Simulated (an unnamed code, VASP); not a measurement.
**SiNi: VASP beside the unnamed code**

```
Si Ni
1.0
     3.11248    0.00000    0.00000
     0.00000    3.11558    0.00000
     0.00000    0.00000    4.67482
Si Ni
2 2
Direct
  0.50000 0.50000 0.84400
  0.00000 0.00000 0.15600
  0.50000 0.50000 0.34330
  0.00000 0.00000 0.65670
```

Alike in both runs: functional r2SCAN; k mesh 6 × 6 × 4; occupations gaussian, width 0.1 eV; no spin polarisation.

The unnamed code relaxed the structure, and its values are those at the end. VASP's run is a single point on that final structure, the one shown.

```csv
,VASP,unnamed code
version,VASP 6.6.1,unnamed code
potentials or method,"VASP PAW PBE potentials, release 64 (Si, Ni)","scalar-relativistic, plane waves, PAW"
plane-wave cutoff (eV),520,500
valence electrons in the cell,28,44
```

|  | VASP | unnamed code | unnamed code less VASP |
| --- | --- | --- | --- |
| gap on the k mesh at the Fermi level (eV) | none | none | - |
| pressure (GPa) | 0.1 | 0.0 | -0.08 |
| rms of the force components (eV/Å) | 0.005 | 0.001 | -0.0045 |

VASP's potentials were made for PBE, not for r2SCAN. A gap of «none» marks a metal or a gap that the smearing closes. The functional is the same, so the differences come from potentials, cutoffs and numerics. VASP's potentials hold 28 valence electrons a cell and the unnamed code's 44, so a difference there can come from the potentials and not from the codes.

How long it took:

|  | VASP | unnamed code |
| --- | --- | --- |
| wall time | not given | 35 s |
| run on | 1 core | 1 thread |
| processor | Intel Xeon 6975P-C (Granite Rapids) | Intel Xeon 6975P-C (Granite Rapids) |
| launch command | `mpirun -np 1 vasp_std > vasp.out` | `dft run input.yaml --threads 1 --pin off --max-ram 3072MiB --backend cpu --events-out ev --progress --plain --runs-dir out` |

Each time is that of a single run on a host shared with other jobs, which can slow it. The unnamed code's time covers its whole relaxation, of 7 steps. The unnamed code was a development build. These times show the scale of the cost.
